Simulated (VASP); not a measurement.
Wanted: the native input for a VASP 6.6.1 run.

```
Task                   : relaxation of shape and atoms at fixed volume
Functional             : PBE
Potentials or basis    : VASP PAW PBE potentials, release 64 (Li_sv, Cl)
Cutoff                 : 600 eV
k mesh                 : 4 × 4 × 6
Occupations            : gaussian, width 0.02 eV
Spin                   : no spin polarisation
Dipole correction      : no
Further INCAR settings : ALGO = Normal; EDIFF = 1e-06; IBRION = 2; EDIFFG = -0.01; NSW = 50; ISIF = 4
```

The structure of LiCl lies in POSCAR:

```
LiCl
1.0
    6.5661802909      0.0000000000      0.0000000000
    0.0000000000      6.5661802909      0.0000000000
    0.0000000000      0.0000000000      3.5029269229
Li Cl
4 4
Direct
    0.6616715698      0.6616715698      0.5000000000
    0.1616715698      0.8383284302      0.2500000000
    0.3383284302      0.3383284302      0.0000000000
    0.8383284302      0.1616715698      0.7500000000
    0.8286064995      0.8286064995      0.0000000000
    0.3286064995      0.6713935005      0.7500000000
    0.1713935005      0.1713935005      0.5000000000
    0.6713935005      0.3286064995      0.2500000000
```

The input as run:

INCAR

```
SYSTEM = LiCl
ALGO = Normal
EDIFF = 1E-6
EDIFFG = -0.01
ENCUT = 600
GGA = PE
IBRION = 2
ISIF = 4
ISMEAR = 0
LASPH = .TRUE.
LCHARG = .FALSE.
LREAL = .FALSE.
LWAVE = .FALSE.
NELM = 100
NSW = 50
PREC = Accurate
SIGMA = 0.02
```

KPOINTS

```
k-points
0
G
  4 4 6
  0 0 0
```

Potentials or basis: VASP PAW PBE potentials, release 64 (Li_sv, Cl).

The run is started by

```console
$ cat potpaw_PBE.64/Li_sv/POTCAR potpaw_PBE.64/Cl/POTCAR > POTCAR
$ mpirun -np 1 vasp_std > vasp.out
```

It gave:

* Energy gained by relaxing: 0.0 meV/atom
* Ionic steps: 2
* Pressure after relaxing: 2.8 GPa
* Largest force after relaxing: 0.005 eV/Å
* Band gap on the k mesh: 5.98 eV (least direct gap 6.05 eV)

Caveat: the cutoff is under 1.25 times the usual one of these potentials, so pressure, stress and relaxed cells hold a basis-set (Pulay) error.

Run time: 110 s on 1 thread of Intel(R) Xeon(R) 6975P-C (Granite Rapids) (shared host), peak memory 0.31 GiB.
